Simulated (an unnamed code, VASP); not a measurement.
# SiO2 in VASP and in the unnamed code

```
CELL_PARAMETERS angstrom
9.77799 0.00000 0.00000
0.00000 7.54459 0.00000
0.00000 0.00000 9.44051
ATOMIC_POSITIONS crystal
Si 0.09073 0.20468 0.36645
Si 0.59073 0.79532 0.63355
Si 0.90927 0.20468 0.63355
Si 0.40927 0.79532 0.36645
Si 0.90927 0.79532 0.63355
Si 0.40927 0.20468 0.36645
Si 0.09073 0.79532 0.36645
Si 0.59073 0.20468 0.63355
Si 0.08954 0.50000 0.14111
Si 0.58954 0.50000 0.85889
Si 0.91046 0.50000 0.85889
Si 0.41046 0.50000 0.14111
O 0.05285 0.32459 0.23136
O 0.55285 0.67541 0.76864
O 0.94715 0.32459 0.76864
O 0.44715 0.67541 0.23136
O 0.94715 0.67541 0.76864
O 0.44715 0.32459 0.23136
O 0.05285 0.67541 0.23136
O 0.55285 0.32459 0.76864
O 0.25000 0.23002 0.40697
O 0.75000 0.76998 0.59303
O 0.75000 0.23002 0.59303
O 0.25000 0.76998 0.40697
O 0.05990 0.00000 0.32823
O 0.55990 0.00000 0.67177
O 0.94010 0.00000 0.67177
O 0.44010 0.00000 0.32823
O 0.00000 0.26551 0.50000
O 0.50000 0.73449 0.50000
O 0.00000 0.73449 0.50000
O 0.50000 0.26551 0.50000
O 0.00000 0.50000 0.00000
O 0.50000 0.50000 0.00000
O 0.25000 0.50000 0.10134
O 0.75000 0.50000 0.89866
```

Alike in both runs: task electric field gradients; functional PBE; k mesh 2 × 3 × 3; occupations fermi-dirac, width 0.02 eV; no spin polarisation.

```csv
,VASP,unnamed code
version,VASP 6.6.1,unnamed code
potentials or method,"VASP PAW PBE potentials, release 64 (Si, O)","plane-wave PAW, scalar-relativistic"
plane-wave cutoff (eV),520,420
valence electrons in the cell,192,192
```

```csv
,VASP,unnamed code,unnamed code less VASP
gap on the k mesh at the Fermi level (eV),5.72,5.72,+0.002
pressure (GPa),3.4,3.3,-0.09
"traceless stress, the component that is largest in VASP (GPa)",-0.12,-0.12,+0.001
rms of the force components (eV/Å),0.144,0.153,+0.0084
size of Vzz on the site where it differs most (V/Å²),99.1,104.5,+5.37
```

Atom by atom the forces differ by 0.017 eV/Å (rms over components).

Cost of the runs:

|  | VASP | unnamed code |
| --- | --- | --- |
| wall time | not given | 40 s |
| run on | 1 core | 1 thread |
| processor | Intel Xeon Platinum 8488C (Sapphire Rapids) | Intel Xeon 6975P-C (Granite Rapids) |
| launch command | `mpirun -np 1 vasp_std > vasp.out` | `dft run input.yaml --threads 1 --pin off --max-ram 2560MiB --backend cpu --events-out ev --progress --plain --runs-dir out` |

Each run was timed once on a shared host, so it is rough. A run may also have computed things that aren't shown. The unnamed code was a development build. These times show the scale of the cost.
